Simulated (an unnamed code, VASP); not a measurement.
Two plane-wave programs on Na3WClO4

```
CELL_PARAMETERS angstrom
7.51810 0.00000 0.00000
0.00000 7.51810 0.00000
0.00000 0.00000 5.36000
ATOMIC_POSITIONS crystal
Na 0.50000 0.00000 0.35837
Na 0.00000 0.50000 0.64163
Na 0.75000 0.25000 0.00000
Na 0.25000 0.25000 0.00000
Na 0.25000 0.75000 0.00000
Na 0.75000 0.75000 0.00000
W 0.00000 0.00000 0.50000
W 0.50000 0.50000 0.50000
Cl 0.50000 0.00000 0.84199
Cl 0.00000 0.50000 0.15801
O 0.80936 0.00000 0.29883
O 0.50000 0.30936 0.29883
O 0.19064 0.00000 0.29883
O 0.50000 0.69064 0.29883
O 0.30936 0.50000 0.70117
O 0.00000 0.19064 0.70117
O 0.69064 0.50000 0.70117
O 0.00000 0.80936 0.70117
```

Alike in both runs: functional PBE; k mesh 3 × 3 × 4; occupations fermi-dirac, width 0.02 eV; no spin polarisation.

The unnamed code relaxed the structure, and its values are those at the end. VASP's run is a single point on that final structure, the one shown.

```csv
,VASP,unnamed code
version,VASP 6.6.1,unnamed code
potentials or method,"VASP PAW PBE potentials, release 64 (Na_pv, W_sv, Cl, O)","plane-wave PAW, scalar-relativistic"
plane-wave cutoff (eV),520,420
valence electrons in the cell,132,144
```

```csv
,VASP,unnamed code,unnamed code less VASP
gap on the k mesh at the Fermi level (eV),4.66,4.66,+0.004
pressure (GPa),2.1,1.1,-0.93
rms of the force components (eV/Å),0.154,0.001,-0.1525
```

One of these differences is far larger than is usual between the two programs; its cause wasn't traced. VASP's potentials hold 132 valence electrons a cell and the unnamed code's 144, so a difference there can come from the potentials and not from the codes. The unnamed code's warnings: stress scf threshold loose.

Neither program's run includes spin-orbit coupling.

How long it took:

- unnamed code: 29 s of wall time on 2 threads of an Arm Neoverse V2, started by `dft run input.yaml --threads 2 --pin off --max-ram 5120MiB --backend cpu --events-out ev --progress --plain --runs-dir out`.

Each run was timed once on a shared host, so it is rough. The unnamed code's time covers its whole relaxation, of 4 steps. The unnamed code was a development build. These times show the scale of the cost.
